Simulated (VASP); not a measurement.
Here is a VASP 6.6.1 calculation.

Contents of INCAR:

```
SYSTEM = TiBr
ALGO = Normal
EDIFF = 1E-7
ENCUT = 520
GGA = PE
ISIF = 2
ISMEAR = 0
ISPIN = 2
LASPH = .TRUE.
LCHARG = .FALSE.
LMAXMIX = 4
LORBIT = 11
LREAL = .FALSE.
LWAVE = .FALSE.
MAGMOM = 0.77 0
NBANDS = 20
NELM = 150
PREC = Accurate
SIGMA = 0.1
```

KPOINTS

```
k-points
0
G
  16 16 16
  0 0 0
```

POSCAR

```
TiBr
1.0
    3.2760655374      0.0000000000      0.0000000000
    0.0000000000      3.2760655374      0.0000000000
    0.0000000000      0.0000000000      3.2760655374
Ti Br
1 1
Direct
    0.0000000000      0.0000000000      0.0000000000
    0.5000000000      0.5000000000      0.5000000000
```

Potentials or basis: VASP PAW PBE potentials, release 64 (Ti_sv, Br).

The run is started by

```sh
$ cat potpaw_PBE.64/Ti_sv/POTCAR potpaw_PBE.64/Br/POTCAR > POTCAR
$ mpirun -np 1 vasp_std > vasp.out
```

(1) Predict the site moments.

(2) What does it give for the pressure?

(3) What does it give for the net moment?

Results:

(1) Ti +0.66; Br -0.01 μB.

(2) 0.1 GPa.

(3) 0.87 μB per cell.

The PBE single point behind this (2 atoms in its input) took 50 s of wall time on one MPI rank of Intel Xeon 6975P-C (Granite Rapids). The host was shared with other jobs, which can slow a run.
